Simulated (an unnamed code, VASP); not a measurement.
One calculation of Ta16Cu, two programs

```xyz
17
Lattice="6.5700 0.0000 0.0000 0.0000 6.5700 0.0000 0.0000 0.0000 21.9099" Properties=species:S:1:pos:R:3 pbc="T T T"
Ta    1.6425    1.6425    4.0000
Ta    1.6425    4.9275    4.0000
Ta    4.9275    1.6425    4.0000
Ta    4.9275    4.9275    4.0000
Ta    0.0000    0.0000    5.6425
Ta    0.0000    3.2850    5.6425
Ta    3.2850    0.0000    5.6425
Ta    3.2850    3.2850    5.6425
Ta    1.6425    1.6425    7.2883
Ta    1.6425    4.9275    7.2883
Ta    4.9275    1.6425    7.2883
Ta    4.9275    4.9275    7.2883
Ta    0.0000    0.0000    8.8099
Ta    0.0000    3.2850    8.8099
Ta    3.2850    0.0000    8.8099
Ta    3.2850    3.2850    8.8099
Cu    0.8212    0.8212   11.9099
```

Alike in both runs: task single point; functional PBE; dispersion D3(BJ); k mesh 4 × 4 × 1; occupations gaussian, width 0.1 eV; no spin polarisation.

```csv
,VASP,unnamed code
version,VASP 6.6.1,unnamed code
potentials or method,"VASP PAW PBE potentials, release 64 (Ta_pv, Cu)","scalar-relativistic, plane waves, PAW"
plane-wave cutoff (eV),480,420
valence electrons in the cell,187,227
```

```tsv
	VASP	unnamed code	unnamed code less VASP
gap on the k mesh at the Fermi level (eV)	none	none	-
rms of the force components (eV/Å)	0.346	0.339	-0.0070
work function, face that differs most (eV)	4.22	4.23	+0.006
```

Atom by atom the forces differ by 0.009 eV/Å (rms over components). A gap of «none» marks a metal or a gap that the smearing closes. VASP's potentials hold 187 valence electrons a cell and the unnamed code's 227, so a difference there can come from the potentials and not from the codes. The unnamed code's warnings: vacuum below fermi.

Spin-orbit coupling is off throughout.

Time and hardware:

- unnamed code: 101 s of wall time on 4 threads of an Arm Neoverse V1, started by `dft run input.yaml --threads 4 --pin off --max-ram 12288MiB --backend cpu --events-out ev --progress --plain --runs-dir out`.

Each time is that of a single run on a host shared with other jobs, which can slow it. A time includes anything else that the run computed. The unnamed code was a development build.
